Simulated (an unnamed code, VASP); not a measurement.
## Sc2Ga4S: VASP beside the unnamed code

```
CELL_PARAMETERS angstrom
3.89563 0.00000 0.00000
0.00000 3.89563 0.00000
0.00000 0.00000 8.77658
ATOMIC_POSITIONS crystal
Sc 0.00000 0.00000 0.50000
Sc 0.00000 0.00000 0.00000
Ga 0.00000 0.50000 0.72929
Ga 0.50000 0.00000 0.72929
Ga 0.00000 0.50000 0.27071
Ga 0.50000 0.00000 0.27071
S 0.50000 0.50000 0.00000
```

Change from the starting cell: built by hand: ordered-vacancy AuCu3 derivative (P4/mmm, No. 123).

Alike in both runs: functional PBE; k mesh 4 × 4 × 2; occupations gaussian, width 0.2 eV; no spin polarisation.

The unnamed code relaxed the structure, and its values are those at the end. VASP's run is a single point on that final structure, the one shown.

|  | VASP | unnamed code |
| --- | --- | --- |
| version | VASP 6.6.1 | unnamed code |
| potentials or method | VASP PAW PBE potentials, release 64 (Sc_sv, Ga_d, S) | scalar-relativistic, plane waves, PAW |
| plane-wave cutoff (eV) | 520 | 420 |
| valence electrons in the cell | 80 | 80 |

```tsv
	VASP	unnamed code	unnamed code less VASP
gap on the k mesh at the Fermi level (eV)	none	none	-
pressure (GPa)	0.1	-0.1	-0.15
rms of the force components (eV/Å)	0.006	0.005	-0.0013
```

A gap of «none» marks a metal or a gap that the smearing closes.

The k mesh is coarse, so the values compare programs but aren't converged.

Run times:

- unnamed code: 33 s of wall time on 1 thread of an Intel Xeon Platinum 8488C (Sapphire Rapids), started by `dft run input.yaml --threads 1 --pin off --max-ram 2560MiB --backend cpu --events-out ev --progress --plain --runs-dir out`.

Each run was timed once on a host shared with other jobs, which can slow it. The unnamed code's time covers its whole relaxation, of 6 steps. The unnamed code was a development build.
